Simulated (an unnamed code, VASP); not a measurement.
## SiPb: VASP beside the unnamed code

INCAR

```
SYSTEM = SiPb
  PREC = Accurate
  ENCUT = 520
  EDIFF = 1E-8
  ISMEAR = -1
  SIGMA = 0.05
  LREAL = .FALSE.
  LASPH = .TRUE.
  NELM = 100
  ALGO = Normal
  ISIF = 2
  LWAVE = .FALSE.
  LCHARG = .FALSE.
  GGA = PE
  LEFG = .TRUE.
  NBANDS = 16
```

Contents of KPOINTS:

```
Automatic mesh
0
G
  13 13 13
  0 0 0
```

POSCAR

```
SiPb
1.0
    0.0000000000      2.9307727570      2.9307727570
    2.9307727570      0.0000000000      2.9307727570
    2.9307727570      2.9307727570      0.0000000000
Pb Si
1 1
Direct
    0.0000000000      0.0000000000      0.0000000000
    0.5000000000      0.5000000000      0.5000000000
```

Input for the unnamed code:

```yaml
crystal:
  lattice:
    - [0.0, 2.930772757, 2.930772757]
    - [2.930772757, 0.0, 2.930772757]
    - [2.930772757, 2.930772757, 0.0]
  atoms:
    - { symbol: Pb, position: [0.0, 0.0, 0.0] }
    - { symbol: Si, position: [0.5, 0.5, 0.5] }
kpoints:
  mp_grid: { grid: [13, 13, 13] }
  band_path:
    path:
      - [0.0, 0.0, 0.0]
      - [0.5, 0.0, 0.5]
      - [0.625, 0.25, 0.625]
      - [0.375, 0.375, 0.75]
      - [0.0, 0.0, 0.0]
      - [0.5, 0.5, 0.5]
      - [0.5, 0.25, 0.75]
      - [0.5, 0.0, 0.5]
    npoints: 8
scf:
  occupations: { method: fermi_dirac, width: 0.05 }
hamiltonian:
  xc: pbe
  pseudopotentials: { kind: paw }
output:
  forces: true
  stress: true
  eigenvalues: true
  efg: { contact_densities: true }
  populations: true
  bader: true
  dos: { projected: true, de: 0.2, e_range: [-14, 8] }
  write_density: true
  write_potential: true
  elf: true
  volumetric_format: npy
```

Alike in both runs: task electric field gradients; functional PBE; k mesh 13 × 13 × 13; occupations fermi-dirac, width 0.05 eV; no spin polarisation.

|  | VASP | unnamed code |
| --- | --- | --- |
| version | VASP 6.6.1 | unnamed code |
| potentials or method | VASP PAW PBE potentials, release 64 (Pb_d, Si) | PAW with the unnamed code's default frozen-core files, scalar-relativistic |
| plane-wave cutoff (eV) | 520 | 420 |
| valence electrons in the cell | 18 | 18 |

|  | VASP | unnamed code | unnamed code less VASP |
| --- | --- | --- | --- |
| pressure (GPa) | 0.0 | 0.0 | +0.04 |

Neither program's run includes spin-orbit coupling.

Time and hardware:

- unnamed code: 14 s of wall time on 1 thread (processor not recorded), started by `dft run input.yaml --threads 1 --pin off --max-ram 2048MiB --backend cpu --events-out ev --progress --plain --runs-dir out`.

Each run was timed once on a host shared with other jobs, which can slow it. A time includes anything else that the run computed. The unnamed code was a development build. These times show the scale of the cost.
